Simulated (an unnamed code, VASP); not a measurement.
# Two plane-wave programs on GaSiTe3

```
Ga Si Te
1.0
     3.42827    5.93794    0.00000
    -3.42827    5.93794    0.00000
     0.00000    0.00000    6.91400
Ga Si Te
1 1 3
Direct
  0.33330 0.33340 0.49990
  0.00000 0.00000 0.33820
  0.00000 0.66010 0.23403
  0.33990 0.00000 0.23403
  0.66010 0.33990 0.23403
```

Alike in both runs: task single point; functional PBE; k mesh 3 × 3 × 3; no spin polarisation.

|  | VASP | unnamed code |
| --- | --- | --- |
| version | VASP 6.6.1 | unnamed code |
| potentials or method | VASP PAW PBE potentials, release 64 (Ga_d, Si, Te), cutoff 500 eV | PAW plane waves |
| occupations | fermi-dirac, width 0.1 eV | fermi-dirac |
| valence electrons in the cell | 35 | 65 |

```csv
,VASP,unnamed code,unnamed code less VASP
gap on the k mesh at the Fermi level (eV),none,none,-
pressure (GPa),0.3,0.3,-0.04
"traceless stress, the component that is largest in VASP (GPa)",-1.01,-0.98,+0.029
rms of the force components (eV/Å),0.329,0.329,-0.0008
```

Atom by atom the forces differ by 0.015 eV/Å (rms over components). A gap of «none» marks a metal or a gap that the smearing closes. VASP's potentials hold 35 valence electrons a cell and the unnamed code's 65, so a difference there can come from the potentials and not from the codes.

Spin-orbit coupling is off throughout.

Run times:

|  | VASP | unnamed code |
| --- | --- | --- |
| wall time | not given | 17 s |
| run on | 1 core | 1 thread |
| processor | Intel Xeon Platinum 8488C (Sapphire Rapids) | Arm Neoverse V2 |
| launch command | `mpirun -np 1 vasp_std > vasp.out` | `dft run input.yaml --threads 1 --pin off --max-ram 2560MiB --backend cpu --events-out ev --progress --plain --runs-dir out` |

Each time is that of a single run on a host shared with other jobs, which can slow it. A time includes anything else that the run computed. The unnamed code was a development build.
